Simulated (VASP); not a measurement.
# ZrTi2N3 (P-3m1) in VASP: notebook

ZrTi2N3 is run at these levels: PBE; tasks: single point, relaxation of cell and atoms.

Everything below comes from runs of VASP 6.6.1. Logs are shortened: lines on timing, memory, paths and dates and some standing lists are left out, and cuts for length are marked.

### Step 1. The cell of the first run

The structure is trigonal, space group P-3m1 (No. 164). The conventional cell has a = 3.092 Å, b = 3.092 Å, c = 7.563 Å, α = 90.00°, β = 90.00°, γ = 120.00°. Zr (site symmetry -3m) has 6 N at 2.26 Å and 6 Zr at 3.09 Å and 6 Ti at 3.14 Å within 3.2 Å. Within 2.8 Å of Ti (site symmetry 3m) lie 6 N at 2.15 Å. N (site symmetry 3m) has 3 Ti at 2.15 Å and 3 Zr at 2.26 Å within 2.8 Å. N (site symmetry -3m) has 6 Ti at 2.15 Å within 2.8 Å.

### Step 2. Single point, PBE

INCAR

```
PREC     = Accurate       # precision mode
ENCUT    = 520            # plane-wave cutoff, eV
EDIFF    = 1E-7           # SCF threshold, eV
ISMEAR   = 0              # smearing method
SIGMA    = 0.1            # smearing width, eV
LREAL    = F              # projectors in reciprocal space
LASPH    = T              # aspherical terms in the spheres
NELM     = 60             # most SCF steps
ALGO     = Normal         # electronic algorithm
ISIF     = 2              # what is computed and relaxed
LWAVE    = F              # write WAVECAR
LCHARG   = F              # write CHGCAR
GGA      = PE             # functional
NBANDS   = 34             # bands
```

KPOINTS

```
regular mesh
0
Gamma
  12 12 6
```

POSCAR

```
ZrTi2N3
1.0
    3.0915952107      0.0000000000      0.0000000000
   -1.5457976054      2.6773999907      0.0000000000
    0.0000000000      0.0000000000      7.5634759000
Zr Ti N
1 2 3
Direct
    0.0000000000      0.0000000000      0.0000000000
    0.3333333333      0.6666666667      0.6586120000
    0.6666666667      0.3333333333      0.3413880000
    0.6666666667      0.3333333333      0.8171620000
    0.0000000000      0.0000000000      0.5000000000
    0.3333333333      0.6666666667      0.1828380000
```

Potentials or basis: VASP PAW PBE potentials, release 64 (Zr_sv, Ti_sv, N).

On the command line:

```console
cat potpaw_PBE.64/Zr_sv/POTCAR potpaw_PBE.64/Ti_sv/POTCAR potpaw_PBE.64/N/POTCAR > POTCAR
mpirun -np 1 vasp_std > vasp.out
```

OUTCAR:

```text
PREC = Accurate
   ENCUT = 520
   EDIFF = 1E-7
   ISMEAR = 0
   LREAL = F
   LASPH = T
   NELM = 60
   ISIF = 2
   GGA = PE

 ion  position               nearest neighbor table
   1  0.000  0.000  0.000-   4 2.26   6 2.26   4 2.26   6 2.26   4 2.26   6 2.26   2 3.14   3 3.14
                             2 3.14   3 3.14   3 3.14   2 3.14
   2  0.333  0.667  0.659-   4 2.15   4 2.15   4 2.15   5 2.15   5 2.15   5 2.15   1 3.14   1 3.14
                             1 3.14
   3  0.667  0.333  0.341-   6 2.15   6 2.15   6 2.15   5 2.15   5 2.15   5 2.15   1 3.14   1 3.14
                             1 3.14
   4  0.667  0.333  0.817-   2 2.15   2 2.15   2 2.15   1 2.26   1 2.26   1 2.26
   5  0.000  0.000  0.500-   2 2.15   3 2.15   3 2.15   2 2.15   3 2.15   2 2.15
   6  0.333  0.667  0.183-   3 2.15   3 2.15   3 2.15   1 2.26   1 2.26   1 2.26

  LATTYP: Found a hexagonal cell.
 ALAT       =     3.0915952107
 C/A-ratio  =     2.4464638429

  Lattice vectors:

 A1 = (   3.0915952107,   0.0000000000,   0.0000000000)
 A2 = (  -1.5457976054,   2.6773999907,   0.0000000000)
 A3 = (   0.0000000000,   0.0000000000,   7.5634759000)

Analysis of symmetry for initial positions (statically):
=====================================================================
 Subroutine PRICEL returns:
 Original cell was already a primitive cell.

 Routine SETGRP: Setting up the symmetry group for a
 hexagonal supercell.

 Subroutine GETGRP returns: Found 12 space group operations
 (whereof 12 operations were pure point group operations)
 out of a pool of 24 trial point group operations.

The static configuration has the point symmetry D_3d.

Analysis of symmetry for dynamics (positions and initial velocities):
=====================================================================
 Subroutine PRICEL returns:
 Original cell was already a primitive cell.

 Routine SETGRP: Setting up the symmetry group for a
 hexagonal supercell.

 Subroutine GETGRP returns: Found 12 space group operations
 (whereof 12 operations were pure point group operations)
 out of a pool of 24 trial point group operations.

The dynamic configuration has the point symmetry D_3d.

 Subroutine INISYM returns: Found 12 space group operations
 (whereof 12 operations are pure point group operations),
 and found     1 'primitive' translations

----------------------------------------------------------------------------------------

                                     Primitive cell

  volume of cell :      62.6062

  direct lattice vectors                    reciprocal lattice vectors
     3.091595211  0.000000000  0.000000000     0.323457611  0.186748339  0.000000000
    -1.545797605  2.677399991  0.000000000     0.000000000  0.373496677  0.000000000
     0.000000000  0.000000000  7.563475900     0.000000000  0.000000000  0.132214343

  length of vectors
     3.091595211  3.091595211  7.563475900     0.373496677  0.373496677  0.132214343

  position of ions in fractional coordinates (direct lattice)
     0.000000000  0.000000000  0.000000000
     0.333333333  0.666666667  0.658612000
     0.666666667  0.333333333  0.341388000
     0.666666667  0.333333333  0.817162000
     0.000000000  0.000000000  0.500000000
     0.333333333  0.666666667  0.182838000

  ion indices of the primitive-cell ions
   primitive index   ion index
                 1           1
                 2           2
                 3           3
                 4           4
                 5           5
                 6           6

----------------------------------------------------------------------------------------

 KPOINTS: regular mesh

Automatic generation of k-mesh.
 Grid dimensions read from file:
 generate k-points for:   12   12    6

 Generating k-lattice:

  Cartesian coordinates                     Fractional coordinates (reciprocal lattice)
     0.026954801  0.015562362  0.000000000     0.083333333  0.000000000  0.000000000
     0.000000000  0.031124723  0.000000000     0.000000000  0.083333333  0.000000000
     0.000000000  0.000000000  0.022035724     0.000000000  0.000000000  0.166666667

  Length of vectors
     0.031124723  0.031124723  0.022035724

  Shift w.r.t. Gamma in fractional coordinates (k-lattice)
     0.000000000  0.000000000  0.000000000

 Subroutine IBZKPT returns following result:
 ===========================================

 Found    100 irreducible k-points:

 Following reciprocal coordinates:
            Coordinates               Weight
  0.000000  0.000000  0.000000      1.000000
  0.083333  0.000000  0.000000      6.000000
  0.166667  0.000000  0.000000      6.000000
  0.250000  0.000000  0.000000      6.000000
  0.333333  0.000000  0.000000      6.000000
  0.416667 -0.000000  0.000000      6.000000
[... 16 lines left out ...]
  0.166667  0.000000  0.166667      6.000000
  0.000000  0.166667  0.166667      6.000000
 [... further k-points ...]
   k-points           NKPTS =    100   k-points in BZ     NKDIM =    100   number of bands    NBANDS=     34
   number of dos      NEDOS =    301   number of ions     NIONS =      6
   total plane-waves  NPLWV =  32256
   dimension x,y,z NGX =    24 NGY =   24 NGZ =   56
   dimension x,y,z NGXF=    48 NGYF=   48 NGZF=  112
   ions per type =               1   2   3
   NGX,Y,Z   is equivalent  to a cutoff of  12.91, 12.91, 12.31 a.u.
   NGXF,Y,Z  is equivalent  to a cutoff of  25.81, 25.81, 24.62 a.u.
 SYSTEM =  unknown system
   PREC   = accura    normal or accurate (medium, high low for compatibility)
   ISTART =      0    job   : 0-new  1-cont  2-samecut
   ICHARG =      2    charge: 1-file 2-atom 10-const
   ISPIN  =      1    spin polarized calculation?
   LNONCOLLINEAR =      F non collinear calculations
   LSORBIT =      F    spin-orbit coupling
   LASPH  =      T    aspherical Exc in radial PAW
   ENCUT  =  520.0 eV  38.22 Ry    6.18 a.u.   5.75  5.75 14.06*2*pi/ulx,y,z
   NELM   =     60;   NELMIN=  2; NELMDL= -5     # of ELM steps
   EDIFF  = 0.1E-06   stopping-criterion for ELM
   LREAL  =      F    real-space projection
   EDIFFG = 0.1E-05   stopping-criterion for IOM
   NSW    =      0    number of steps for IOM
   IBRION =     -1    ionic relax: 0-MD 1-quasi-New 2-CG
   NFREE  =      0    steps in history (QN), initial steepest desc. (CG)
   ISIF   =      2    stress and relaxation
   ISYM   =      2    0-nonsym 1-usesym 2-fastsym
   POTIM  = 0.5000    time-step for ionic-motion
   TEBEG  =    0.0;   TEEND  =   0.0 temperature during run
   PSTRESS=    0.0 pullay stress
   NELECT =      51.0000    total number of electrons
   NUPDOWN=      -1.0000    fix difference up-down
   EMIN   =  10.00;   EMAX   =-10.00  energy-range for DOS
   EFERMI =   0.00;   METHOD = LEGACY
   ISMEAR =     0;   SIGMA  =   0.10  broadening in eV -4-tet -1-fermi 0-gaus
   EFERMI_NEDOS =   21; number of points for ismear=-14 and -15
   IALGO  =     38    algorithm
   IMIX   =      4    mixing-type and parameters
     AMIX     =   0.40;   BMIX     =  1.00
     AMIX_MAG =   1.60;   BMIX_MAG =  1.00
  volume/ion in A,a.u.               =      10.43        70.41
  Fermi-wavevector in a.u.,A,eV,Ry     =   1.528947  2.889291 31.806056  2.337679
  Thomas-Fermi vector in A             =   2.636636
   LORBIT       =      0    0 simple, 1 ext, 2 COOP (PROOUT), +10 PAW based schemes
   GGA     = PE    functional components
   LHFCALC =     F    Hartree Fock is set to
   AEXX    =    0.0000 exact exchange contribution
   IVDW    =     0    specifies the selected vdW correction
   LEPSILON=     F    determine dielectric tensor
   LRPA    =     F    only Hartree local field effects (RPA)
 non-spin polarized calculation
 Gauss-broadening in eV      SIGMA  =   0.10
  energy-cutoff  :      520.00
  volume of cell :       62.61
 maximum number of plane-waves:      1716
 NGX is ok and might be reduce to    24

 number of electron      50.9999991 magnetization

 Free energy of the ion-electron system (eV)
  ---------------------------------------------------
  ext. energy  EPLUGINS =         0.00000000
  ---------------------------------------------------
  free energy    TOTEN  =       -59.38612182 eV

  energy without entropy =      -59.37448177  energy(sigma->0) =      -59.38030179

 E-fermi :  11.5106     XC(G=0): -12.7920

 val. band max:       11.5043221279   @ k =   0.0833   0.0000   0.3333
 cond. band min:      11.5148555719   @ k =   0.0000   0.0833   0.3333
 fundamental gap:      0.0105334440
 Fermi energy:        11.5105544222

 k-point     1 :       0.0000    0.0000    0.0000
  band No.  band energies     occupation
      1     -46.3648      2.00000
      2     -46.3164      2.00000
      3     -37.8826      2.00000
      4     -22.8116      2.00000
      5     -22.5218      2.00000
      6     -22.4599      2.00000
[... 26 lines left out ...]
     33      12.8957      0.00000
     34      13.4550      0.00000

 k-point     2 :       0.0833    0.0000    0.0000
  band No.  band energies     occupation
      1     -46.3611      2.00000
      2     -46.3142      2.00000
      3     -37.8720      2.00000
      4     -22.8036      2.00000
      5     -22.5340      2.00000
      6     -22.4720      2.00000
[... 26 lines left out ...]
     33      13.3051      0.00000
     34      13.7168      0.00000

 k-point     3 :       0.1667    0.0000    0.0000
  band No.  band energies     occupation
      1     -46.3509      2.00000
      2     -46.3083      2.00000
      3     -37.8427      2.00000
      4     -22.7826      2.00000
      5     -22.5864      2.00000
      6     -22.5128      2.00000
[... 26 lines left out ...]
     33      13.8394      0.00000
     34      14.1918      0.00000

 k-point     4 :       0.2500    0.0000    0.0000
  band No.  band energies     occupation
      1     -46.3366      2.00000
      2     -46.3006      2.00000
      3     -37.8024      2.00000
      4     -22.7621      2.00000
      5     -22.6699      2.00000
      6     -22.5836      2.00000
[... 26 lines left out ...]
     33      14.2619      0.00000
     34      14.5346      0.00000

 k-point     5 :       0.3333    0.0000    0.0000
  band No.  band energies     occupation
      1     -46.3214      2.00000
      2     -46.2937      2.00000
      3     -37.7616      2.00000
      4     -22.7863      2.00000
      5     -22.7384      2.00000
      6     -22.6217      2.00000
[... 621 lines left out ...]
 k-point    22 :       0.0000    0.0833    0.1667
  band No.  band energies     occupation
      1     -46.3611      2.00000
      2     -46.3142      2.00000
      3     -37.8720      2.00000
      4     -22.8055      2.00000
      5     -22.5322      2.00000
      6     -22.4716      2.00000
[... 26 lines left out ...]
     33      13.5321      0.00000
     34      13.8000      0.00000

 k-point    23 :       0.1667    0.0000    0.1667
  band No.  band energies     occupation
      1     -46.3509      2.00000
      2     -46.3083      2.00000
      3     -37.8427      2.00000
      4     -22.7837      2.00000
      5     -22.5845      2.00000
      6     -22.5139      2.00000
[... 26 lines left out ...]
     33      13.6845      0.00000
     34      14.1155      0.00000

 k-point    24 :       0.0000    0.1667    0.1667
  band No.  band energies     occupation
      1     -46.3509      2.00000
      2     -46.3083      2.00000
      3     -37.8427      2.00000
      4     -22.7841      2.00000
      5     -22.5861      2.00000
      6     -22.5120      2.00000
[... 26 lines left out ...]
     33      14.0659      0.00000
     34      14.1199      0.00000

 [... further k-points ...]

------------------------ aborting loop because EDIFF is reached ----------------------------------------

  FORCE on cell =-STRESS in cart. coord.  units (eV):
  Direction    XX          YY          ZZ          XY          YZ          ZX
  --------------------------------------------------------------------------------------
  -------------------------------------------------------------------------------------
  Total        0.1698655      0.1698655      0.1327051     -0.0000000      0.0000000     -0.0000000
  in kB        4.3470875      4.3470875      3.3961038     -0.0000000      0.0000000     -0.0000000
  external PRESSURE =       4.0300929 kB  Pullay stress =       0.0000000 kB

 VOLUME and BASIS-vectors are now :
 -----------------------------------------------------------------------------
  energy-cutoff  :      520.00
  volume of cell :       62.61
      direct lattice vectors                 reciprocal lattice vectors
     3.091595211  0.000000000  0.000000000     0.323457611  0.186748339  0.000000000
    -1.545797605  2.677399991  0.000000000     0.000000000  0.373496677  0.000000000
     0.000000000  0.000000000  7.563475900     0.000000000  0.000000000  0.132214343

 POSITION                                       TOTAL-FORCE (eV/Angst)
 -----------------------------------------------------------------------------------
      0.00000      0.00000      0.00000         0.000000      0.000000      0.000000
     -0.00000      1.78493      4.98140         0.000000      0.000000     -0.003040
      1.54580      0.89247      2.58208        -0.000000     -0.000000      0.003040
      1.54580      0.89247      6.18059         0.000000     -0.000000      0.013974
      0.00000      0.00000      3.78174         0.000000      0.000000      0.000000
     -0.00000      1.78493      1.38289        -0.000000      0.000000     -0.013974
 -----------------------------------------------------------------------------------
    total drift:                                0.000000     -0.000000      0.000000

  FREE ENERGIE OF THE ION-ELECTRON SYSTEM (eV)
  ---------------------------------------------------
  free  energy   TOTEN  =       -59.3861218183 eV

  energy  without entropy=      -59.3744817664  energy(sigma->0) =      -59.38030179
```

Wall time 3.2 min (1 thread of Intel Xeon Platinum 8488C (Sapphire Rapids), shared host); peak memory 0.32 GiB.

Results:

```yaml
Free_energy: -59.3861 eV
Pressure: 0.4 GPa
Largest_force: 0.014 eV/Å
Band_gap_on_the_k_mesh: zero (an odd number of electrons rules out a gap without spin polarisation)
```

Forces on the atoms (eV/Å):
```
Zr   0.000  0.000  0.000
Ti   0.000  0.000 -0.003
Ti   0.000  0.000  0.003
N    0.000  0.000  0.014
N    0.000  0.000  0.000
N    0.000  0.000 -0.014
```

Caveat: an odd number of electrons without spin polarisation forces a metal; a magnetic or distorted state may lie lower.

### Step 3. Relaxation of cell and atoms, PBE

INCAR

```
PREC = Accurate
ENCUT = 600
EDIFF = 1E-6
ISMEAR = 0
SIGMA = 0.1
LREAL = False
LASPH = True
NELM = 100
ALGO = Normal
ISIF = 3
LWAVE = False
LCHARG = False
GGA = PE
IBRION = 2
NSW = 100
EDIFFG = -0.01
```

KPOINTS is that of step 2.

POSCAR

```
ZrTi2N3
1.0
    3.0915952000      0.0000000000      0.0000000000
   -1.5457976000      2.6774000000      0.0000000000
    0.0000000000      0.0000000000      7.5634759000
Zr Ti N
1 2 3
Direct
    0.0000000000      0.0000000000      0.0000000000
    0.3333333000      0.6666667000      0.6586120000
    0.6666667000      0.3333333000      0.3413880000
    0.6666667000      0.3333333000      0.8171620000
    0.0000000000      0.0000000000      0.5000000000
    0.3333333000      0.6666667000      0.1828380000
```

Potentials or basis: VASP PAW PBE potentials, release 64 (Zr_sv, Ti_sv, N).

On the command line:

```console
cat potpaw_PBE.64/Zr_sv/POTCAR potpaw_PBE.64/Ti_sv/POTCAR potpaw_PBE.64/N/POTCAR > POTCAR
mpirun -np 1 vasp_std > vasp.out
```

Run time: 13 min. Hardware: 1 thread of Intel Xeon Platinum 8488C (Sapphire Rapids), shared host; peak memory 0.38 GiB.

It converged, with:

```
Free energy                           : -59.3914 eV
Relaxed volume                        : 10.45 Å³/atom
Relaxed cell                          : a = 3.093 Å, b = 3.093 Å, c = 7.564 Å, α = 90.00°, β = 90.00°, γ = 120.00°
Space group after relaxing (to 0.1 Å) : P-3m1 (No. 164)
Energy gained by relaxing             : 0.0 meV/atom
Ionic steps                           : 5
Pressure after relaxing               : 0.0 GPa
Largest force after relaxing          : 0.006 eV/Å
Band gap on the k mesh                : zero (an odd number of electrons rules out a gap without spin polarisation)
```

Forces on the atoms (eV/Å):
```
Zr   0.000  0.000  0.000
Ti   0.000  0.000 -0.001
Ti   0.000  0.000  0.001
N    0.000  0.000  0.006
N    0.000  0.000  0.000
N    0.000  0.000 -0.006
```

Final structure:
```xyz
6
Lattice="3.0931 0.0000 0.0000 -1.5466 2.6787 0.0000 0.0000 0.0000 7.5644" Properties=species:S:1:pos:R:3 pbc="T T T"
Zr    0.0000    0.0000    0.0000
Ti    0.0000    1.7858    4.9818
Ti    1.5466    0.8929    2.5826
N     1.5466    0.8929    6.1824
N     0.0000    0.0000    3.7822
N     0.0000    1.7858    1.3820
```

Levels at points of the mesh, in eV from the Fermi level:
| k point | band 24 | band 25 | band 26 | band 27 | band 28 | band 29 |
| --- | --- | --- | --- | --- | --- | --- |
| (0.00, 0.00, 0.00) | -2.13 | -0.54 | -0.54 | -0.53 | 0.79 | 0.79 |
| (0.50, 0.00, 0.00) | -3.16 | -3.10 | 0.66 | 0.68 | 1.55 | 1.77 |
| (0.00, 0.00, 0.50) | -3.42 | -0.17 | -0.17 | 0.17 | 0.19 | 0.35 |
| (0.50, 0.00, 0.50) | -3.80 | -1.46 | -1.34 | 1.53 | 1.70 | 1.92 |

Caveat: an odd number of electrons without spin polarisation forces a metal; a magnetic or distorted state may lie lower.
